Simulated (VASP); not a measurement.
Write the native input for VASP 6.6.1 that does the following.

```yaml
Task: single point
Functional: PBE
Potentials_or_basis: VASP PAW PBE potentials, release 64 (Mn_pv, O)
Cutoff: 600 eV
k_mesh: 7 × 7 × 7
Occupations: gaussian, width 0.05 eV
Spin: collinear spin, ferromagnetic start
Starting_moments: "[5.0, 0.0] μB"
Fixed_moment: 5 μB
Dipole_correction: no
Further_INCAR_settings: ALGO = Normal; EDIFF = 1e-06; NBANDS = 20
```

The structure of MnO lies in POSCAR:

```
MnO
1.0
    0.0000000000      2.2220003300      2.2220003300
    2.2220003300      0.0000000000      2.2220003300
    2.2220003300      2.2220003300      0.0000000000
Mn O
1 1
Direct
    0.0000000000      0.0000000000      0.0000000000
    0.5000000000      0.5000000000      0.5000000000
```

One way to write it, as run:

INCAR

```
ALGO     = Normal         # electronic algorithm
EDIFF    = 1E-6           # SCF threshold, eV
ENCUT    = 600            # plane-wave cutoff, eV
GGA      = PE             # functional
GGA_COMPAT= F            
ISIF     = 2              # what is computed and relaxed
ISMEAR   = 0              # smearing method
ISPIN    = 2              # spin polarisation
LASPH    = T              # aspherical terms in the spheres
LCHARG   = F              # write CHGCAR
LMAXMIX  = 4              # l up to which the mixer works
LORBIT   = 11             # projections on sites
LREAL    = F              # projectors in reciprocal space
LWAVE    = F              # write WAVECAR
MAGMOM   = 5 0            # initial moments
NBANDS   = 20             # bands
NELM     = 200            # most SCF steps
NUPDOWN  = 5.0            # fixed moment
PREC     = Accurate       # precision mode
SIGMA    = 0.05           # smearing width, eV
```

KPOINTS

```
k-points
0
Gamma
  7 7 7
```

Potentials or basis: VASP PAW PBE potentials, release 64 (Mn_pv, O).

The run is started by

```console
$ cat potpaw_PBE.64/Mn_pv/POTCAR potpaw_PBE.64/O/POTCAR > POTCAR
$ mpirun -np 1 vasp_std > vasp.out
```

It gave:

```yaml
Pressure: 5.1 GPa
Net_moment: 5.00 μB per cell
Site_moments: Mn +4.49; O +0.24 μB
Valence_electrons_inside_the_program's_atomic_spheres: Mn 11.35; O 4.99
```

Caveat: the cell stands under pressure; the total moment is fixed, so each spin has its own Fermi level and the state may be an excited one; a cell with one magnetic atom can't hold antiferromagnetic order, which such compounds often take.

Wall time 34 s on 1 thread of Intel Xeon 8481C (shared host), peak memory 0.18 GiB.
